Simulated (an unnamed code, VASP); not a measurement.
## One calculation of Rb3NaH, two programs

```xyz
10
Lattice="0.0000 6.3077 0.0000 0.0000 0.0000 6.3077 12.6154 0.0000 0.0000" Properties=species:S:1:pos:R:3 pbc="T T T"
Rb    3.1538    6.3077    3.1538
Rb    9.4615    0.0000    3.1538
Rb    3.1538    3.1538    0.0000
Rb    9.4615    3.1538    0.0000
Rb    0.0000    3.1538    3.1538
Rb    6.3077    3.1538    3.1538
Na    6.3077    6.3077    0.0000
Na   12.6154    6.3077    0.0000
H     3.1538    3.1538    3.1538
H     9.4615    3.1538    3.1538
```

Alike in both runs: task single point; functional PBE; k mesh 4 × 4 × 2; occupations gaussian, width 0.2 eV; no spin polarisation.

|  | VASP | unnamed code |
| --- | --- | --- |
| version | VASP 6.6.1 | unnamed code |
| potentials or method | VASP PAW PBE potentials, release 64 (Rb_sv, Na_pv, H) | scalar-relativistic, plane waves, PAW |
| plane-wave cutoff (eV) | 520 | 420 |
| valence electrons in the cell | 70 | 74 |

```csv
,VASP,unnamed code,unnamed code less VASP
gap on the k mesh at the Fermi level (eV),none,none,-
pressure (GPa),0.0,0.0,+0.01
```

A gap of «none» marks a metal or a gap that the smearing closes. VASP's potentials hold 70 valence electrons a cell and the unnamed code's 74, so a difference there can come from the potentials and not from the codes.

Run times:

|  | VASP | unnamed code |
| --- | --- | --- |
| wall time | not given | 19 s |
| run on | 1 core | 1 thread |
| processor | Intel Xeon 6975P-C (Granite Rapids) | Arm Neoverse V2 |
| launch command | `mpirun -np 1 vasp_std > vasp.out` | `dft run input.yaml --threads 1 --pin off --max-ram 2048MiB --backend cpu --events-out ev --progress --plain --runs-dir out` |

Each time is that of a single run on a host shared with other jobs, which can slow it. A time includes anything else that the run computed. The unnamed code was a development build. These times show the scale of the cost.
